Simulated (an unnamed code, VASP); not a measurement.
**One calculation of BN, two programs**

```
B N
1.0
     1.81300   -1.81300    0.00000
     1.81300    0.00000   -1.81300
     7.07880    7.07880    7.07880
B N
6 6
Direct
  0.66667 0.66667 0.06400
  0.00000 0.00000 0.91772
  0.33333 0.33333 0.23474
  0.66667 0.66667 0.57623
  0.00000 0.00000 0.40548
  0.33333 0.33333 0.74697
  0.66667 0.66667 0.44817
  0.00000 0.00000 0.27743
  0.33333 0.33333 0.61892
  0.66667 0.66667 0.96040
  0.00000 0.00000 0.78966
  0.33333 0.33333 0.10668
```

Alike in both runs: task single point; functional PBE; k mesh 10 × 10 × 2; occupations gaussian, width 0.05 eV; no spin polarisation.

|  | VASP | unnamed code |
| --- | --- | --- |
| version | VASP 6.6.1 | unnamed code |
| potentials or method | VASP PAW PBE potentials, release 64 (B, N) | scalar-relativistic, plane waves, PAW |
| plane-wave cutoff (eV) | 520 | 420 |
| valence electrons in the cell | 48 | 48 |

The unnamed code gave:

- gap on the k mesh at the Fermi level (eV): 3.96
- least direct gap on the mesh (eV): 5.82
- pressure (GPa): 15.9
- traceless stress, the component that is largest in VASP (GPa): 13.92
- rms of the force components (eV/Å): 2.959

Q: Estimate VASP's values.

A: gap on the k mesh at the Fermi level (eV): 3.95; least direct gap on the mesh (eV): 5.81; pressure (GPa): 16.2; traceless stress, the component that is largest in VASP (GPa): 13.97; rms of the force components (eV/Å): 2.966.

Atom by atom the forces differ by 0.008 eV/Å (rms over components). With one functional, cell and mesh, what is left measures potentials, basis and numerics.

Run times:

|  | VASP | unnamed code |
| --- | --- | --- |
| wall time | not given | 2.4 s |
| run on | 1 core | 2 threads |
| processor | Intel Xeon Platinum 8559C (Emerald Rapids) | AMD EPYC 7R43 (Zen 3) |
| launch command | `mpirun -np 1 vasp_std > vasp.out` | `dft run input.yaml --threads 2 --pin off --max-ram 5120MiB --backend cpu --events-out ev --progress --plain --runs-dir out` |

Each run was timed once on a shared host, so it is rough. A run may also have computed things that aren't shown. The unnamed code was a development build. These times show the scale of the cost.
